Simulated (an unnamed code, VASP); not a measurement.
## Mg3TiN3 in VASP and in the unnamed code

```xyz
7
Lattice="6.6835 0.0000 0.0000 -3.3417 5.7880 0.0000 0.0000 0.0000 3.7826" Properties=species:S:1:pos:R:3 pbc="T T T"
Mg    3.3417    0.0000    1.8913
Mg   -1.6709    2.8940    1.8913
Mg    1.6709    2.8940    1.8913
Ti    0.0000    0.0000    1.8913
N     0.0000    0.0000    0.0000
N     0.0000    3.8587    1.8913
N     3.3417    1.9293    1.8913
```

Alike in both runs: functional PBE; k mesh 3 × 3 × 3; occupations gaussian, width 0.15 eV; collinear spin.

The unnamed code relaxed the structure, and its values are those at the end. VASP's run is a single point on that final structure, the one shown.

```csv
,VASP,unnamed code
version,VASP 6.6.1,unnamed code
potentials or method,"VASP PAW PBE potentials, release 64 (Mg, Ti_sv, N)","scalar-relativistic, plane waves, PAW"
plane-wave cutoff (eV),600,420
valence electrons in the cell,33,57
```

VASP gave:

* gap on the k mesh at the Fermi level (eV): none
* pressure (GPa): 0.1
* net moment per atom (μB): 0.22
* size of the moment on the site where the two differ most (μB): 0.72

Q: Estimate the unnamed code's values.

A: gap on the k mesh at the Fermi level (eV): none; pressure (GPa): 0.0; net moment per atom (μB): 0.11; size of the moment on the site where the two differ most (μB): 0.49.

The net moments are unlike, so the other rows may belong to different states. Site moments also hang on the region over which each program counts them. A gap of «none» marks a metal or a gap that the smearing closes. VASP's potentials hold 33 valence electrons a cell and the unnamed code's 57, so a difference there can come from the potentials and not from the codes.

The k mesh is coarse, so the values compare programs but aren't converged.

Time and hardware:

|  | VASP | unnamed code |
| --- | --- | --- |
| wall time | not given | 51 s |
| run on | 1 core | 1 thread |
| processor | AMD EPYC 9R45 (Zen 5) | Intel Xeon at 2.7 GHz |
| launch command | `mpirun -np 1 vasp_std > vasp.out` | `dft run input.yaml --threads 1 --pin off --max-ram 2560MiB --backend cpu --events-out ev --progress --plain --runs-dir out` |

Each time is that of a single run on a shared host, so it is rough. The unnamed code's time covers its whole relaxation, of 10 steps. The unnamed code was a development build. These times show the scale of the cost.
